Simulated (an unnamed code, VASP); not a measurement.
## Two plane-wave programs on Be2ZnO3

```
CELL_PARAMETERS angstrom
2.86963 0.00000 0.00000
-1.43482 2.48518 0.00000
0.00000 0.00000 7.24789
ATOMIC_POSITIONS crystal
Be 0.33333 0.66667 0.36151
Be 0.66667 0.33333 0.66067
Zn 0.00000 0.00000 0.01541
O 0.33333 0.66667 0.58421
O 0.66667 0.33333 0.88137
O 0.00000 0.00000 0.28683
```

Alike in both runs: functional PBE; k mesh 5 × 5 × 2; occupations gaussian, width 0.15 eV; no spin polarisation.

The unnamed code relaxed the structure, and its values are those at the end. VASP's run is a single point on that final structure, the one shown.

|  | VASP | unnamed code |
| --- | --- | --- |
| version | VASP 6.6.1 | unnamed code |
| potentials or method | VASP PAW PBE potentials, release 64 (Be, Zn, O_h) | scalar-relativistic, plane waves, PAW |
| plane-wave cutoff (eV) | 1340 | 420 |
| valence electrons in the cell | 34 | 34 |

|  | VASP | unnamed code | unnamed code less VASP |
| --- | --- | --- | --- |
| gap on the k mesh at the Fermi level (eV) | 2.44 | 2.46 | +0.017 |
| least direct gap on the mesh (eV) | 2.44 | 2.46 | +0.017 |
| pressure (GPa) | 0.8 | 0.3 | -0.56 |
| rms of the force components (eV/Å) | 0.050 | 0.026 | -0.0237 |

With one functional, cell and mesh, what is left measures potentials, basis and numerics.

The k mesh is coarse, so the values compare programs but aren't converged.

How long it took:

|  | unnamed code | VASP |
| --- | --- | --- |
| wall time | 8.2 s | not given |
| run on | 1 thread | 1 core |
| processor | Intel Xeon Platinum 8488C (Sapphire Rapids) | AMD EPYC 7R43 (Zen 3) |
| launch command | `dft run input.yaml --threads 1 --pin off --max-ram 2560MiB --backend cpu --events-out ev --progress --plain --runs-dir out` | `mpirun -np 1 vasp_std > vasp.out` |

Each time is that of a single run on a shared host, so it is rough. The unnamed code's time covers its whole relaxation, of 6 steps. The unnamed code was a development build. These times show the scale of the cost.
